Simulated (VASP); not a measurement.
Input of a VASP 6.6.1 run:

The input POSCAR:

```
KTaO3
1.0
    3.9901692040      0.0000000000      0.0000000000
    0.0000000000      3.9901692040      0.0000000000
    0.0000000000      0.0000000000      3.9901692040
K Ta O
1 1 3
Direct
    0.0000000000      0.0000000000      0.0000000000
    0.5000000000      0.5000000000      0.5000000000
    0.0000000000      0.5000000000      0.5000000000
    0.5000000000      0.5000000000      0.0000000000
    0.5000000000      0.0000000000      0.5000000000
```

File INCAR.step1:

```
SYSTEM = KTaO3
PREC     = Accurate       ! precision mode
ENCUT    = 520            ! plane-wave cutoff, eV
ISMEAR   = 0              ! smearing method
SIGMA    = 0.05           ! smearing width, eV
LREAL    = .FALSE.        ! projectors in reciprocal space
LASPH    = .TRUE.         ! aspherical terms in the spheres
NELM     = 100            ! most SCF steps
NBANDS   = 27             ! bands
GGA      = PE             ! functional
ALGO     = Normal         ! electronic algorithm
EDIFF    = 1E-4           ! SCF threshold, eV
LWAVE    = .TRUE.         ! write WAVECAR
LCHARG   = .FALSE.        ! write CHGCAR
```

The input INCAR.step2:

```
SYSTEM = KTaO3
PREC     = Accurate       ! precision mode
ENCUT    = 520            ! plane-wave cutoff, eV
EDIFF    = 1E-7           ! SCF threshold, eV
ISMEAR   = 0              ! smearing method
SIGMA    = 0.05           ! smearing width, eV
LREAL    = .FALSE.        ! projectors in reciprocal space
LASPH    = .TRUE.         ! aspherical terms in the spheres
NELM     = 100            ! most SCF steps
ALGO     = Normal         ! electronic algorithm
ISIF     = 2              ! what is computed and relaxed
LWAVE    = .FALSE.        ! write WAVECAR
LCHARG   = .FALSE.        ! write CHGCAR
METAGGA  = R2SCAN         ! meta-GGA
LMIXTAU  = .TRUE.       
NBANDS   = 27             ! bands
ISTART   = 1
```

KPOINTS

```
Automatic mesh
0
G
  6 6 6
  0 0 0
```

Potentials or basis: VASP PAW PBE potentials, release 64 (K_sv, Ta_pv, O).

Command:

```bash
$ cat potpaw_PBE.64/K_sv/POTCAR potpaw_PBE.64/Ta_pv/POTCAR potpaw_PBE.64/O/POTCAR > POTCAR
$ cp INCAR.step1 INCAR
$ mpirun -np 1 vasp_std > vasp.out
$ cp INCAR.step2 INCAR
$ mpirun -np 1 vasp_std > vasp.out
```

(1) What does it give for the band gap on the k mesh?

(2) Estimate the pressure.

Results:

(1) 2.59 eV (least direct gap 3.25 eV).

(2) 0.9 GPa.

Caveat: the PAW data sets were made with another functional, which shifts forces and pressure a little; spin-orbit coupling is left out, which moves the levels of the heavy elements.

The r2SCAN single point behind this (5 atoms in its input) took 87 s (wall time) on one MPI rank of Intel Xeon Platinum 8488C (Sapphire Rapids). The host was shared, so the time is rough.
